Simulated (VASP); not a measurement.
Here is a VASP 6.6.1 calculation.

File POSCAR:

```
InSb
1.0
    0.0000000000      3.2604904160      3.2604904160
    3.2604904160      0.0000000000      3.2604904160
    3.2604904160      3.2604904160      0.0000000000
In Sb
1 1
Direct
    1.0000000000      0.0000000000      0.0000000000
    0.2500000000      0.2500000000      0.2500000000
```

Contents of INCAR.step1:

```
ALGO = Normal
EDIFF = 1E-5
ENCUT = 550
GGA = PE
GGA_COMPAT = False
ISMEAR = 0
LASPH = True
LCHARG = False
LREAL = False
LWAVE = True
NBANDS = 16
NELM = 120
PREC = Accurate
SIGMA = 0.1
```

INCAR.step2

```
ALGO = Normal
EDIFF = 1E-6
ENCUT = 550
GGA_COMPAT = False
ISIF = 2
ISMEAR = 0
ISTART = 1
LASPH = True
LCHARG = True
LELF = True
LMIXTAU = True
LREAL = False
LVHAR = True
LWAVE = False
METAGGA = R2SCAN
NBANDS = 16
NELM = 120
PREC = Accurate
SIGMA = 0.1
```

File KPOINTS:

```
k-points
0
Gamma
  8 8 8
```

Potentials or basis: VASP PAW PBE potentials, release 64 (In_d, Sb).

Run with:

```sh
$ cat potpaw_PBE.64/In_d/POTCAR potpaw_PBE.64/Sb/POTCAR > POTCAR
$ cp INCAR.step1 INCAR
$ mpirun -np 1 vasp_std > vasp.out
$ cp INCAR.step2 INCAR
$ mpirun -np 1 vasp_std > vasp.out
```

Estimate the pressure.

0.7 GPa.

What does it give for the band gap on the k mesh?

0.12 eV.

Caveat: semilocal functionals underestimate gaps, and a narrow one can read as zero; the PAW data sets were made with another functional, which shifts forces and pressure a little; spin-orbit coupling is left out, which moves the levels of the heavy elements.

**What was measured.**

From “Electronic Structure and Epitaxy of CdTe Shells on InSb Nanowires”, 2021, arxiv:2111.05126, for a bulk crystal of InSb: band gap 0.24 eV.

Against the measured gap of InSb, 0.24 eV (quoted in “Electronic Structure and Epitaxy of CdTe Shells on InSb Nanowires”, 2021, arxiv:2111.05126), the calculated 0.12 eV is off by -0.12 eV. Spin-orbit coupling on In, Sb is left out. The value is that of r2SCAN, without temperature or zero-point motion.

Run time: the r2SCAN single point behind this (2 atoms in its input) took 2 min of wall time on one MPI rank of Intel Xeon 8481C. The host was shared, so the time is rough.
